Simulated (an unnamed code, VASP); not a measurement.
# Two plane-wave programs on SbP5

```
CELL_PARAMETERS angstrom
4.96522 0.00000 0.00000
-2.48261 4.30001 0.00000
0.00000 0.00000 4.87026
ATOMIC_POSITIONS crystal
Sb 0.00000 0.00000 0.00000
P 0.50000 0.00000 0.50000
P 0.50000 0.50000 0.50000
P 0.00000 0.50000 0.50000
P 0.33333 0.66667 0.00000
P 0.66667 0.33333 0.00000
```

Change from the starting cell: species swapped into the TmNi5 type (P6/mmm, No. 191).

Alike in both runs: task relaxation of cell and atoms; functional PBE; k mesh 12 × 12 × 8; occupations gaussian, width 0.1 eV; no spin polarisation.

```csv
,VASP,unnamed code
version,VASP 6.6.1,unnamed code
potentials or method,"VASP PAW PBE potentials, release 64 (Sb, P)","scalar-relativistic, plane waves, PAW"
plane-wave cutoff (eV),600,420
valence electrons in the cell,30,40
```

```tsv
	VASP	unnamed code	unnamed code less VASP
gap on the k mesh at the Fermi level, each at its own relaxed structure (eV)	none	none	-
relaxed volume (Å³/atom)	17.15	17.20	+0.045
relaxed length of the cell vector where the two differ most in proportion (Å)	4.684	4.690	+0.0053
```

A gap of «none» marks a metal or a gap that the smearing closes. VASP's potentials hold 30 valence electrons a cell and the unnamed code's 40, so a difference there can come from the potentials and not from the codes.

Spin-orbit coupling is off throughout.

Cost of the runs:

- unnamed code: 142 s of wall time on 1 thread of an Intel Xeon at 2.7 GHz, started by `dft run input.yaml --threads 1 --pin off --max-ram 2560MiB --backend cpu --events-out ev --progress --plain --runs-dir out`.

Each time is that of a single run on a shared host, so it is rough. The unnamed code's time covers its whole relaxation, of 7 steps. The unnamed code was a development build. These times show the scale of the cost.
